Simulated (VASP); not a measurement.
Al (a cell with a defect): single point with PBEsol

The system is Al (a cell with a defect).

```
Al
1.0
     8.10000    0.00000    0.00000
     0.00000    8.10000    0.00000
     0.00000    0.00000    8.10000
Al
33
Direct
  0.50064 0.00084 0.00086
  0.75736 0.25015 0.98875
  0.76119 0.97672 0.24706
  0.99945 0.99968 0.99596
  0.24091 0.24152 0.94965
  0.49348 0.49372 0.99945
  0.74373 0.74375 0.99571
  0.24958 0.98930 0.25132
  0.58811 0.22181 0.26105
  0.75172 0.50501 0.24895
  0.50330 0.99525 0.50384
  0.76275 0.24997 0.51870
  0.74921 0.99357 0.75218
  0.00013 0.50095 0.99994
  0.24990 0.75714 0.98993
  0.98947 0.24951 0.25129
  0.22000 0.58266 0.26075
  0.50293 0.75010 0.24893
  0.99777 0.99798 0.50345
  0.24253 0.24331 0.53103
  0.49261 0.49233 0.49329
  0.74402 0.74421 0.50376
  0.25144 0.99101 0.74889
  0.50727 0.24723 0.74676
  0.74494 0.50020 0.75132
  0.97959 0.76262 0.24722
  0.99451 0.50364 0.50492
  0.24979 0.76225 0.51665
  0.99133 0.25144 0.74918
  0.24735 0.50804 0.74667
  0.49958 0.74574 0.75110
  0.99381 0.74968 0.75205
  0.31395 0.31010 0.23400
```

```yaml
Program: VASP 6.6.1
Task: single point
Functional: PBEsol
Potentials_or_basis: VASP PAW PBE potentials, release 64 (Al)
Cutoff: 520 eV
k_mesh: 3 × 3 × 3
Occupations: gaussian, width 0.05 eV
Spin: no spin polarisation
Dipole_correction: no
Further_INCAR_settings: LREAL = Auto; ALGO = Normal; EDIFF = 1e-07; NBANDS = 72
```

| Property | Result |
| --- | --- |
| Pressure | 3.4 GPa |
| Largest force | 0.615 eV/Å |
| Band gap on the k mesh | zero (an odd number of electrons rules out a gap without spin polarisation) |

Forces on the atoms (eV/Å):
```
Al   0.002  0.047  0.021
Al   0.023  0.021 -0.043
Al  -0.059  0.005  0.024
Al  -0.023 -0.022  0.002
Al   0.008  0.005 -0.112
Al  -0.056 -0.063  0.181
Al  -0.002  0.003 -0.002
Al  -0.042 -0.097  0.018
Al   0.153  0.290 -0.077
Al   0.063  0.072 -0.001
Al   0.015  0.073 -0.065
Al  -0.009  0.023  0.013
Al  -0.019  0.001 -0.006
Al   0.044  0.010  0.017
Al   0.024  0.024 -0.042
Al  -0.078 -0.026  0.018
Al   0.283  0.142 -0.070
Al   0.074  0.060  0.001
Al  -0.030 -0.027  0.009
Al  -0.033 -0.033  0.123
Al  -0.021 -0.023 -0.083
Al  -0.002  0.001  0.015
Al   0.013 -0.035 -0.002
Al   0.009  0.033  0.003
Al  -0.017  0.015  0.005
Al  -0.007 -0.057  0.023
Al   0.072  0.016 -0.067
Al   0.027 -0.004  0.015
Al  -0.036  0.015 -0.003
Al   0.035  0.009  0.005
Al   0.015 -0.020  0.004
Al  -0.001 -0.018 -0.006
Al  -0.425 -0.437  0.079
```

Stress tensor (GPa, compression positive):
```
 3.86 -1.54  0.28
-1.54  3.80  0.26
 0.28  0.26  2.58
```

Levels at points of the mesh, in eV from the Fermi level:
```tsv
k point	band 47	band 48	band 49	band 50	band 51	band 52
(0.00, 0.00, 0.00)	-0.41	-0.25	0.04	0.10	0.12	0.22
```

Run time: 7.2 min on 1 thread of Intel(R) Xeon(R) 6975P-C (Granite Rapids), with other jobs on the host, peak memory 0.64 GiB.

Caveat: the PAW data sets were made with another functional, which shifts forces and pressure a little.
